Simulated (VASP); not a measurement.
Set up this calculation in VASP 6.6.1, as the native input.

* Task: relaxation of cell and atoms
* Functional: PBE
* Potentials or basis: VASP PAW PBE potentials, release 64 (Al, N)
* Cutoff: 600 eV
* k mesh: 3 × 3 × 3
* Occupations: gaussian, width 0.2 eV
* Spin: no spin polarisation
* Dipole correction: no
* Further INCAR settings: ALGO = Normal; EDIFF = 1e-07; IBRION = 2; EDIFFG = -0.08; NSW = 36; ISIF = 3

The structure of Al4N lies in POSCAR:

```
Al4N
1.0
    3.3018468000      1.9063221400      4.3304027700
   -3.3018468000      1.9063221400      4.3304027700
    0.0000000000     -3.8126442800      4.3304027700
Al N
8 2
Direct
    0.0000000000      0.0000000000      0.0000000000
    0.0000000000      0.0000000000      0.5000000000
    0.5000000000      0.0000000000      0.0000000000
    0.0000000000      0.5000000000      0.0000000000
    0.5000000000      0.5000000000      0.0000000000
    0.0000000000      0.5000000000      0.5000000000
    0.5000000000      0.0000000000      0.5000000000
    0.5000000000      0.5000000000      0.5000000000
    0.2454563600      0.2454563600      0.2454563600
    0.7545436400      0.7545436400      0.7545436400
```

The cell was generated, and may not be a known phase.

These files were run (other wordings do the same):

INCAR

```
PREC     = Accurate       # precision mode
ENCUT    = 600            # plane-wave cutoff, eV
EDIFF    = 1E-7           # SCF threshold, eV
ISMEAR   = 0              # smearing method
SIGMA    = 0.2            # smearing width, eV
LREAL    = F              # projectors in reciprocal space
LASPH    = T              # aspherical terms in the spheres
NELM     = 120            # most SCF steps
ALGO     = Normal         # electronic algorithm
ISIF     = 3              # what is computed and relaxed
LWAVE    = F              # write WAVECAR
LCHARG   = F              # write CHGCAR
GGA      = PE             # functional
IBRION   = 2              # ionic algorithm
NSW      = 36             # ionic steps
EDIFFG   = -0.08          # ionic threshold
GGA_COMPAT= F            
NELMIN   = 4
```

KPOINTS

```
Automatic mesh
0
Gamma
  3 3 3
```

Potentials or basis: VASP PAW PBE potentials, release 64 (Al, N).

Command:

```bash
$ cat potpaw_PBE.64/Al/POTCAR potpaw_PBE.64/N/POTCAR > POTCAR
$ mpirun -np 1 vasp_std > vasp.out
```

It gave:

| Property | Result |
| --- | --- |
| Relaxed volume | 13.89 Å³/atom |
| Relaxed cell | a = 5.665 Å, b = 5.665 Å, c = 5.665 Å, α = 63.63°, β = 63.63°, γ = 63.63° |
| Space group after relaxing (to 0.1 Å) | R-3m (No. 166) |
| Energy gained by relaxing | 126.8 meV/atom |
| Ionic steps | 9 |
| Pressure after relaxing | 0.1 GPa |
| Largest force after relaxing | 0.025 eV/Å |
| Band gap on the k mesh | zero (bands 17 and 18 overlap by 1.25 eV) |

Caveat: the k points lie up to 0.43 Å⁻¹ apart in the final cell, too coarse for converged energies and pressures of a metal; the volume moved by over 15 % at a fixed basis, so the end points are rough.

Wall time 4.3 min on 1 thread of Intel Xeon 8481C (shared host), peak memory 0.33 GiB.
